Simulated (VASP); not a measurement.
Input of a VASP 6.6.1 run:

INCAR

```
SYSTEM = SnS2
PREC = Accurate ; ENCUT = 500
EDIFF = 1E-6 ; ISMEAR = 0
SIGMA = 0.01 ; LREAL = .False.
LASPH = .True. ; NELM = 200
ALGO = Normal ; ISIF = 2
LWAVE = .False. ; LCHARG = .False.
LDAU = .True. ; LDAUTYPE = 2
LDAUL = -1 1 ; LDAUU = 0 1.2
LDAUJ = 0 0 ; LDAUPRINT = 1
GGA = PS ; NBANDS = 20
ISYM = 0 ; GGA_COMPAT = .False.
```

File KPOINTS:

```
regular mesh
0
Gamma
  1 3 3
  0 0 0
```

File POSCAR:

```
SnS2
1.0
    3.6743056006      0.0000000000      0.0000000000
   -1.8371528003      3.1820419914      0.0000000000
    0.0000000000      0.0000000000      6.2288318400
Sn S
1 2
Direct
    0.0000000000      0.0000000000      0.0000000000
    0.3333333333      0.6666666667      0.2346534700
    0.6666666667      0.3333333333      0.7653465300
```

Potentials or basis: VASP PAW PBE potentials, release 64 (Sn_d, S).

Run with:

```bash
$ cat potpaw_PBE.64/Sn_d/POTCAR potpaw_PBE.64/S/POTCAR > POTCAR
$ mpirun -np 1 vasp_std > vasp.out
```

**Question.** Estimate the band gap on the k mesh.

**Answer.** 1.74 eV (least direct gap 1.88 eV).

**Question.** Predict the pressure.

**Answer.** 10.1 GPa.

Forces on the atoms (eV/Å):
```
Sn   0.000  0.000  0.000
S    0.000 -0.622  0.245
S    0.000  0.622 -0.245
```

Caveat: the k points lie up to 1.74 Å⁻¹ apart, too coarse for converged energies, forces and pressures; the PAW data sets were made with another functional, which shifts forces and pressure a little; spin-orbit coupling is left out, which moves the levels of the heavy elements; this functional lacks dispersion, which binds layers or chains, so the pressure and a relaxed spacing across them are unreliable. A k mesh can miss the band edges.

The PBEsol+U single point behind this (3 atoms in its input) needed 7.8 s on one MPI rank of AMD EPYC 7R13 (Zen 3). The host was shared with other jobs, which can slow a run.
